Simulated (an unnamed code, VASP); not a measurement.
**Two plane-wave programs on Co10Si24As**

```
Co Si As
1.0
     0.00000    5.36029    5.36029
     5.36029    0.00000    5.36029
     8.04043    8.04043    0.00000
Co Si As
10 24 1
Direct
  0.99535 0.00409 0.00212
  0.99988 0.99246 0.33276
  0.00180 0.50097 0.00950
  0.99264 0.49186 0.34109
  0.02677 0.53563 0.68495
  0.49934 0.99672 0.99945
  0.50131 0.99497 0.33107
  0.47810 0.99029 0.66214
  0.50332 0.49714 0.99936
  0.49572 0.49503 0.33028
  0.37057 0.36745 0.24913
  0.12164 0.12921 0.08782
  0.37729 0.36151 0.58044
  0.13684 0.11368 0.41221
  0.37160 0.37066 0.91954
  0.12074 0.14394 0.75453
  0.36922 0.86891 0.24412
  0.12511 0.62560 0.09426
  0.34527 0.88176 0.58032
  0.13194 0.62788 0.41444
  0.35973 0.86135 0.92052
  0.15389 0.64430 0.76232
  0.86936 0.36915 0.25060
  0.62427 0.12493 0.08638
  0.91602 0.41236 0.60491
  0.62787 0.12298 0.41824
  0.87557 0.37637 0.92407
  0.57804 0.08879 0.77083
  0.87021 0.86972 0.25103
  0.63061 0.61984 0.08674
  0.85378 0.88869 0.58285
  0.61335 0.63986 0.40560
  0.87307 0.86921 0.92162
  0.64096 0.62884 0.75118
  0.76187 0.28290 0.56291
```

Alike in both runs: task single point; functional PBE; k mesh 2 × 2 × 2; occupations methfessel-paxton of order 1, width 0.1 eV; no spin polarisation.

```csv
,VASP,unnamed code
version,VASP 6.6.1,unnamed code
potentials or method,"VASP PAW PBE potentials, release 64 (Co, Si, As)",plane-wave PAW DFT
plane-wave cutoff (eV),520,420
valence electrons in the cell,191,281
```

|  | VASP | unnamed code | unnamed code less VASP |
| --- | --- | --- | --- |
| rms of the force components (eV/Å) | 0.315 | 0.315 | -0.0002 |

With one functional, cell and mesh, what is left measures potentials, basis and numerics. VASP's potentials hold 191 valence electrons a cell and the unnamed code's 281, so a difference there can come from the potentials and not from the codes.

The k mesh is coarse, so the values compare programs but aren't converged.

Time and hardware:

- unnamed code: 7.4 s of wall time on 8 threads of an Arm Neoverse V2, started by `dft run input.yaml --threads 8 --pin off --max-ram 19783MiB --backend cpu --events-out ev --progress --plain --runs-dir out`.

Each run was timed once on a shared host, so it is rough. A run may also have computed things that aren't shown. The unnamed code was a development build.
